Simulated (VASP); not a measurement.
Here is a VASP 6.6.1 calculation.

File POSCAR:

```
AlCo
1.0
    2.8190654313      0.0000000000      0.0000000000
    0.0000000000      2.8190654313      0.0000000000
    0.0000000000      0.0000000000      2.8190654313
Co Al
1 1
Direct
    0.0000000000      0.0000000000      0.0000000000
    0.5000000000      0.5000000000      0.5000000000
```

File INCAR.step1:

```
SYSTEM = AlCo
PREC     = Accurate       ! precision mode
ENCUT    = 520            ! plane-wave cutoff, eV
EDIFF    = 1E-6           ! SCF threshold, eV
ISMEAR   = 0              ! smearing method
SIGMA    = 0.1            ! smearing width, eV
LREAL    = .FALSE.        ! projectors in reciprocal space
LASPH    = .TRUE.         ! aspherical terms in the spheres
NELM     = 120            ! most SCF steps
ALGO     = Normal         ! electronic algorithm
ISIF     = 2              ! what is computed and relaxed
LWAVE    = .FALSE.        ! write WAVECAR
LCHARG   = .TRUE.         ! write CHGCAR
LMAXMIX  = 4              ! l up to which the mixer works
GGA      = PE             ! functional
IVDW     = 12             ! dispersion correction
NBANDS   = 13             ! bands
GGA_COMPAT= .FALSE.      
NEDOS    = 2001           ! points of the DOS
LORBIT   = 11             ! projections on sites
```

File KPOINTS.step1:

```
regular mesh
0
G
  14 14 14
  0 0 0
```

INCAR.step2

```
SYSTEM = AlCo
PREC     = Accurate       ! precision mode
ENCUT    = 520            ! plane-wave cutoff, eV
EDIFF    = 1E-6           ! SCF threshold, eV
ISMEAR   = -5             ! smearing method
SIGMA    = 0.1            ! smearing width, eV
LREAL    = .FALSE.        ! projectors in reciprocal space
LASPH    = .TRUE.         ! aspherical terms in the spheres
NELM     = 120            ! most SCF steps
ALGO     = Normal         ! electronic algorithm
ISIF     = 2              ! what is computed and relaxed
LWAVE    = .FALSE.        ! write WAVECAR
LCHARG   = .FALSE.        ! write CHGCAR
LMAXMIX  = 4              ! l up to which the mixer works
GGA      = PE             ! functional
IVDW     = 12             ! dispersion correction
LORBIT   = 11             ! projections on sites
NBANDS   = 13             ! bands
NEDOS    = 2001           ! points of the DOS
ICHARG   = 11             ! starting density
GGA_COMPAT= .FALSE.
```

KPOINTS.step2

```
regular mesh
0
G
  21 21 21
  0 0 0
```

Potentials or basis: VASP PAW PBE potentials, release 64 (Co, Al).

Run with:

```console
$ cat potpaw_PBE.64/Co/POTCAR potpaw_PBE.64/Al/POTCAR > POTCAR
$ cp INCAR.step1 INCAR
$ cp KPOINTS.step1 KPOINTS
$ mpirun -np 1 vasp_std > vasp.out
$ cp INCAR.step2 INCAR
$ cp KPOINTS.step2 KPOINTS
$ mpirun -np 1 vasp_std > vasp.out
```

(1) Predict the dispersion energy per atom.

Results:

(1) -0.449 eV.

Caveat: the run has no spin polarisation.

Run time: the VASP run behind this (2 atoms in its input) took 44 s of wall time on one MPI rank of Intel Xeon 8481C. The host was shared with other jobs.
